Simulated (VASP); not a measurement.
# La2Ga3Co2Se2 (I4/mmm) in VASP: single point with PBE

Aim: the single point of La2Ga3Co2Se2 with PBE.

All numbers are computed with VASP 6.6.1; they aren't measurements. Logs are shortened: lines on timing, memory, paths and dates and some standing lists are left out, and cuts for length are marked.

## 1. The cell of the first run

Symmetry: I4/mmm, No. 139, tetragonal system. Conventional cell: a = 4.368 Å, b = 4.368 Å, c = 19.775 Å, α = 90.00°, β = 90.00°, γ = 90.00°. Within 3.4 Å of La (site symmetry 4mm) lie 4 Ga at 2.55 Å. Within 2.9 Å of Co (site symmetry mmm) lie 2 Ga at 2.18 Å and 4 Se at 2.88 Å. Within 3.4 Å of Ga (site symmetry -4m2) lie 4 La at 2.55 Å and 4 Ga at 3.09 Å. Ga (site symmetry 4/mmm) has 4 Co at 2.18 Å within 2.9 Å. Within 3.8 Å of Se (site symmetry 4mm) lie 4 Co at 2.88 Å and 4 La at 3.55 Å and 8 Ga at 3.62 to 3.76 Å and 1 Se at 3.76 Å.

## 2. Single point, PBE

File INCAR:

```
SYSTEM = La2Ga3Co2Se2
  PREC = Accurate
  ENCUT = 520
  EDIFF = 1E-6
  ISMEAR = 1
  SIGMA = 0.0602
  LREAL = .FALSE.
  LASPH = .TRUE.
  NELM = 60
  ALGO = Normal
  ISIF = 2
  LWAVE = .FALSE.
  LCHARG = .TRUE.
  GGA = PE
  LELF = .TRUE.
  LVHAR = .TRUE.
  NBANDS = 56
```

File KPOINTS:

```
Automatic mesh
0
G
  6 6 6
  0 0 0
```

File POSCAR:

```
La2Ga3Co2Se2
1.0
    0.0000000000      4.3682120000      0.0000000000
    4.3682120000      0.0000000000      0.0000000000
    2.1841060000      2.1841060000     -9.8876280000
La Co Ga Se
2 2 3 2
Direct
    0.6834400000      0.6834400000      0.6331200000
    0.3165600000      0.3165600000      0.3668800000
    0.0000000000      0.5000000000      0.0000000000
    0.5000000000      0.0000000000      0.0000000000
    0.2500000000      0.7500000000      0.5000000000
    0.7500000000      0.2500000000      0.5000000000
    0.5000000000      0.5000000000      0.0000000000
    0.0951600000      0.0951600000      0.8096800000
    0.9048400000      0.9048400000      0.1903200000
```

Potentials or basis: VASP PAW PBE potentials, release 64 (La, Co, Ga_d, Se).

On the command line:

```console
$ cat potpaw_PBE.64/La/POTCAR potpaw_PBE.64/Co/POTCAR potpaw_PBE.64/Ga_d/POTCAR potpaw_PBE.64/Se/POTCAR > POTCAR
$ mpirun -np 1 vasp_std > vasp.out
```

OUTCAR:

```text
SYSTEM = La2Ga3Co2Se2
   PREC = Accurate
   ENCUT = 520
   EDIFF = 1E-6
   ISMEAR = 1
   LREAL = .FALSE.
   LASPH = .TRUE.
   NELM = 60
   ISIF = 2
   GGA = PE

 ion  position               nearest neighbor table
   1  0.683  0.683  0.633-   5 2.55   6 2.55   5 2.55   6 2.55
   2  0.317  0.317  0.367-   5 2.55   6 2.55   5 2.55   6 2.55
   3  0.000  0.500  0.000-   7 2.18   7 2.18   8 2.88   9 2.88   9 2.88   8 2.88   4 3.09   4 3.09
                             4 3.09   4 3.09
   4  0.500  0.000  0.000-   7 2.18   7 2.18   8 2.88   9 2.88   8 2.88   9 2.88   3 3.09   3 3.09
                             3 3.09   3 3.09
   5  0.250  0.750  0.500-   1 2.55   2 2.55   2 2.55   1 2.55
   6  0.750  0.250  0.500-   1 2.55   2 2.55   2 2.55   1 2.55
   7  0.500  0.500  0.000-   3 2.18   4 2.18   4 2.18   3 2.18
   8  0.095  0.095  0.810-   3 2.88   4 2.88   3 2.88   4 2.88
   9  0.905  0.905  0.190-   4 2.88   3 2.88   3 2.88   4 2.88

  LATTYP: Found a body centered tetragonal cell.
 ALAT       =     4.3682120000
 C/A-ratio  =     4.5270824768

  Lattice vectors:

 A1 = (  -2.1841060000,   2.1841060000,   9.8876280000)
 A2 = (   2.1841060000,  -2.1841060000,   9.8876280000)
 A3 = (   2.1841060000,   2.1841060000,  -9.8876280000)

Analysis of symmetry for initial positions (statically):
=====================================================================
 Subroutine PRICEL returns:
 Original cell was already a primitive cell.

 Routine SETGRP: Setting up the symmetry group for a
 body centered tetragonal supercell.

 Subroutine GETGRP returns: Found 16 space group operations
 (whereof 16 operations were pure point group operations)
 out of a pool of 16 trial point group operations.

The static configuration has the point symmetry D_4h.

Analysis of symmetry for dynamics (positions and initial velocities):
=====================================================================
 Subroutine PRICEL returns:
 Original cell was already a primitive cell.

 Routine SETGRP: Setting up the symmetry group for a
 body centered tetragonal supercell.

 Subroutine GETGRP returns: Found 16 space group operations
 (whereof 16 operations were pure point group operations)
 out of a pool of 16 trial point group operations.

The dynamic configuration has the point symmetry D_4h.

 Subroutine INISYM returns: Found 16 space group operations
 (whereof 16 operations are pure point group operations),
 and found     1 'primitive' translations

----------------------------------------------------------------------------------------

                                     Primitive cell

  volume of cell :     188.6686

  direct lattice vectors                    reciprocal lattice vectors
     0.000000000  4.368212000  0.000000000     0.000000000  0.228926618  0.050568245
     4.368212000  0.000000000  0.000000000     0.228926618  0.000000000  0.050568245
     2.184106000  2.184106000 -9.887628000     0.000000000  0.000000000 -0.101136491

  length of vectors
     4.368212000  4.368212000 10.358852519     0.234445183  0.234445183  0.101136491

  position of ions in fractional coordinates (direct lattice)
     0.683440000  0.683440000  0.633120000
     0.316560000  0.316560000  0.366880000
     0.000000000  0.500000000  0.000000000
     0.500000000  0.000000000  0.000000000
     0.250000000  0.750000000  0.500000000
     0.750000000  0.250000000  0.500000000
     0.500000000  0.500000000  0.000000000
     0.095160000  0.095160000  0.809680000
     0.904840000  0.904840000  0.190320000

  ion indices of the primitive-cell ions
   primitive index   ion index
                 1           1
                 2           2
                 3           3
                 4           4
                 5           5
                 6           6
                 7           7
                 8           8
                 9           9

----------------------------------------------------------------------------------------

 KPOINTS: Automatic mesh

Automatic generation of k-mesh.
 Grid dimensions read from file:
 generate k-points for:    6    6    6

 Generating k-lattice:

  Cartesian coordinates                     Fractional coordinates (reciprocal lattice)
     0.000000000  0.038154436  0.008428041     0.166666667  0.000000000  0.000000000
     0.038154436  0.000000000  0.008428041     0.000000000  0.166666667  0.000000000
     0.000000000  0.000000000 -0.016856082     0.000000000  0.000000000  0.166666667

  Length of vectors
     0.039074197  0.039074197  0.016856082

  Shift w.r.t. Gamma in fractional coordinates (k-lattice)
     0.000000000  0.000000000  0.000000000

 Subroutine IBZKPT returns following result:
 ===========================================

 Found     30 irreducible k-points:

 Following reciprocal coordinates:
            Coordinates               Weight
  0.000000  0.000000  0.000000      1.000000
  0.166667  0.000000  0.000000      8.000000
  0.333333  0.000000 -0.000000      8.000000
  0.500000  0.000000 -0.000000      4.000000
  0.166667  0.166667  0.000000      8.000000
  0.333333  0.166667 -0.000000     16.000000
[... 16 lines left out ...]
 -0.333333 -0.333333  0.166667      4.000000
 -0.166667 -0.333333  0.166667     16.000000
 [... further k-points ...]
   k-points           NKPTS =     30   k-points in BZ     NKDIM =     30   number of bands    NBANDS=     56
   number of dos      NEDOS =    301   number of ions     NIONS =      9
   total plane-waves  NPLWV =  81920
   dimension x,y,z NGX =    32 NGY =   32 NGZ =   80
   dimension x,y,z NGXF=    64 NGYF=   64 NGZF=  160
   ions per type =               2   2   3   2
   NGX,Y,Z   is equivalent  to a cutoff of  12.18, 12.18, 12.84 a.u.
   NGXF,Y,Z  is equivalent  to a cutoff of  24.36, 24.36, 25.68 a.u.
 SYSTEM =  La2Ga3Co2Se2
   PREC   = accura    normal or accurate (medium, high low for compatibility)
   ISTART =      0    job   : 0-new  1-cont  2-samecut
   ICHARG =      2    charge: 1-file 2-atom 10-const
   ISPIN  =      1    spin polarized calculation?
   LNONCOLLINEAR =      F non collinear calculations
   LSORBIT =      F    spin-orbit coupling
   LASPH  =      T    aspherical Exc in radial PAW
   ENCUT  =  520.0 eV  38.22 Ry    6.18 a.u.   8.12  8.12 19.26*2*pi/ulx,y,z
   NELM   =     60;   NELMIN=  2; NELMDL= -5     # of ELM steps
   EDIFF  = 0.1E-05   stopping-criterion for ELM
   LREAL  =      F    real-space projection
   EDIFFG = 0.1E-04   stopping-criterion for IOM
   NSW    =      0    number of steps for IOM
   IBRION =     -1    ionic relax: 0-MD 1-quasi-New 2-CG
   NFREE  =      0    steps in history (QN), initial steepest desc. (CG)
   ISIF   =      2    stress and relaxation
   ISYM   =      2    0-nonsym 1-usesym 2-fastsym
   POTIM  = 0.5000    time-step for ionic-motion
   TEBEG  =    0.0;   TEEND  =   0.0 temperature during run
   PSTRESS=    0.0 pullay stress
   NELECT =      91.0000    total number of electrons
   NUPDOWN=      -1.0000    fix difference up-down
   EMIN   =  10.00;   EMAX   =-10.00  energy-range for DOS
   EFERMI =   0.00;   METHOD = LEGACY
   ISMEAR =     1;   SIGMA  =   0.06  broadening in eV -4-tet -1-fermi 0-gaus
   EFERMI_NEDOS =   21; number of points for ismear=-14 and -15
   IALGO  =     38    algorithm
   IMIX   =      4    mixing-type and parameters
     AMIX     =   0.40;   BMIX     =  1.00
     AMIX_MAG =   1.60;   BMIX_MAG =  1.00
  volume/ion in A,a.u.               =      20.96       141.47
  Fermi-wavevector in a.u.,A,eV,Ry     =   1.283873  2.426168 22.426895  1.648330
  Thomas-Fermi vector in A             =   2.416100
   LORBIT       =      0    0 simple, 1 ext, 2 COOP (PROOUT), +10 PAW based schemes
   GGA     = PE    functional components
   LHFCALC =     F    Hartree Fock is set to
   AEXX    =    0.0000 exact exchange contribution
   IVDW    =     0    specifies the selected vdW correction
   LEPSILON=     F    determine dielectric tensor
   LRPA    =     F    only Hartree local field effects (RPA)
 non-spin polarized calculation
 Methfessel and Paxton  Order N= 1 SIGMA  =   0.06
  energy-cutoff  :      520.00
  volume of cell :      188.67
 maximum number of plane-waves:      5106
   NGX = 17   NGY = 17   NGZ = 39

 number of electron      90.9999989 magnetization

 Free energy of the ion-electron system (eV)
  ---------------------------------------------------
  ext. energy  EPLUGINS =         0.00000000
  ---------------------------------------------------
  free energy    TOTEN  =       -34.85595883 eV

  energy without entropy =      -34.85678005  energy(sigma->0) =      -34.85623257

 E-fermi :   6.6294     XC(G=0): -10.5557

 val. band max:        6.6181548611   @ k =  -0.1667  -0.1667   0.1667
 cond. band min:       6.6385094866   @ k =   0.3333   0.3333   0.1667
 fundamental gap:      0.0203546255
 Fermi energy:         6.6294056122

 k-point     1 :       0.0000    0.0000    0.0000
  band No.  band energies     occupation
      1     -25.4554      2.00000
      2     -25.3698      2.00000
      3     -10.0186      2.00000
      4      -9.8450      2.00000
      5      -9.8450      2.00000
      6      -9.8171      2.00000
[... 48 lines left out ...]
     55       8.9378      0.00000
     56       9.3116      0.00000

 k-point     2 :       0.1667    0.0000    0.0000
  band No.  band energies     occupation
      1     -25.4455      2.00000
      2     -25.3713      2.00000
      3     -10.0141      2.00000
      4      -9.8707      2.00000
      5      -9.8448      2.00000
      6      -9.8370      2.00000
[... 48 lines left out ...]
     55       9.2671      0.00000
     56       9.4398      0.00000

 k-point     3 :       0.3333    0.0000   -0.0000
  band No.  band energies     occupation
      1     -25.4214      2.00000
      2     -25.3784      2.00000
      3     -10.0466      2.00000
      4      -9.9774      2.00000
      5      -9.8430      2.00000
      6      -9.8289      2.00000
[... 1172 lines left out ...]
 k-point    23 :      -0.3333   -0.3333    0.1667
  band No.  band energies     occupation
      1     -25.3981      2.00000
      2     -25.3765      2.00000
      3     -10.1278      2.00000
      4     -10.0767      2.00000
      5      -9.8253      2.00000
      6      -9.8169      2.00000
[... 48 lines left out ...]
     55       9.4893      0.00000
     56       9.5596      0.00000

 k-point    24 :      -0.1667   -0.3333    0.1667
  band No.  band energies     occupation
      1     -25.4143      2.00000
      2     -25.3771      2.00000
      3     -10.0750      2.00000
      4     -10.0018      2.00000
      5      -9.8323      2.00000
      6      -9.8301      2.00000
[... 48 lines left out ...]
     55       9.4708      0.00000
     56       9.5550      0.00000

 [... further k-points ...]
[... 5 lines left out ...]
  --------------------------------------------------------------------------------------
  -------------------------------------------------------------------------------------
  Total       19.5252814     19.5252814     11.2138318      0.0000000      0.0000000      0.0000000
  in kB      165.8090952    165.8090952     95.2280930      0.0000000      0.0000000      0.0000000
  external PRESSURE =     142.2820944 kB  Pullay stress =       0.0000000 kB

 VOLUME and BASIS-vectors are now :
 -----------------------------------------------------------------------------
  energy-cutoff  :      520.00
  volume of cell :      188.67
      direct lattice vectors                 reciprocal lattice vectors
     0.000000000  4.368212000  0.000000000     0.000000000  0.228926618  0.050568245
     4.368212000  0.000000000  0.000000000     0.228926618  0.000000000  0.050568245
     2.184106000  2.184106000 -9.887628000     0.000000000  0.000000000 -0.101136491

 POSITION                                       TOTAL-FORCE (eV/Angst)
 -----------------------------------------------------------------------------------
      4.36821      4.36821     -6.26006        -0.000000     -0.000000     -8.227174
      2.18411      2.18411     -3.62757         0.000000      0.000000      8.227174
      2.18411      0.00000      0.00000         0.000000      0.000000      0.000000
      0.00000      2.18411      0.00000         0.000000      0.000000      0.000000
      4.36821      2.18411     -4.94381        -0.000000     -0.000000      0.000000
      2.18411      4.36821     -4.94381         0.000000     -0.000000      0.000000
      2.18411      2.18411      0.00000         0.000000      0.000000      0.000000
      2.18411      2.18411     -8.00581         0.000000      0.000000     -1.213491
      4.36821      4.36821     -1.88181        -0.000000     -0.000000      1.213491
 -----------------------------------------------------------------------------------
    total drift:                                0.000000     -0.000000      0.000000

  FREE ENERGIE OF THE ION-ELECTRON SYSTEM (eV)
  ---------------------------------------------------
  free  energy   TOTEN  =       -34.8559588327 eV

  energy  without entropy=      -34.8567800547  energy(sigma->0) =      -34.85623257
```

Wall time 9.6 min (1 thread of Intel Xeon Platinum 8488C (Sapphire Rapids), shared host); peak memory 0.49 GiB.

What came out:

| Item | Value |
| --- | --- |
| Free energy | -34.8560 eV |
| Pressure | 14.2 GPa |
| Largest force | 8.227 eV/Å |
| Band gap on the k mesh | zero (an odd number of electrons rules out a gap without spin polarisation) |

Forces on the atoms (eV/Å):
```
La   0.000  0.000 -8.227
La   0.000  0.000  8.227
Co   0.000  0.000  0.000
Co   0.000  0.000  0.000
Ga   0.000  0.000  0.000
Ga   0.000  0.000  0.000
Ga   0.000  0.000  0.000
Se   0.000  0.000 -1.213
Se   0.000  0.000  1.213
```

Stress tensor (GPa, compression positive):
```
16.58  0.00  0.00
 0.00 16.58  0.00
 0.00  0.00  9.52
```

Levels at points of the mesh, in eV from the Fermi level:
```tsv
k point	band 43	band 44	band 45	band 46	band 47	band 48
(0.00, 0.00, 0.00)	-0.51	-0.35	-0.16	0.22	0.22	0.27
(0.50, 0.00, 0.00)	-0.61	-0.45	-0.33	0.11	0.32	0.64
(0.50, 0.50, 0.00)	-0.42	-0.12	-0.11	0.68	1.27	1.60
(0.00, 0.00, 0.50)	-0.69	-0.41	-0.16	0.07	0.07	0.34
```

Caveat: the cell stands under pressure; spin-orbit coupling is left out, which moves the levels of the heavy elements; the run has no spin polarisation; forces of over 1 eV/Å act on the atoms, so gaps and moduli don't describe the material at rest.
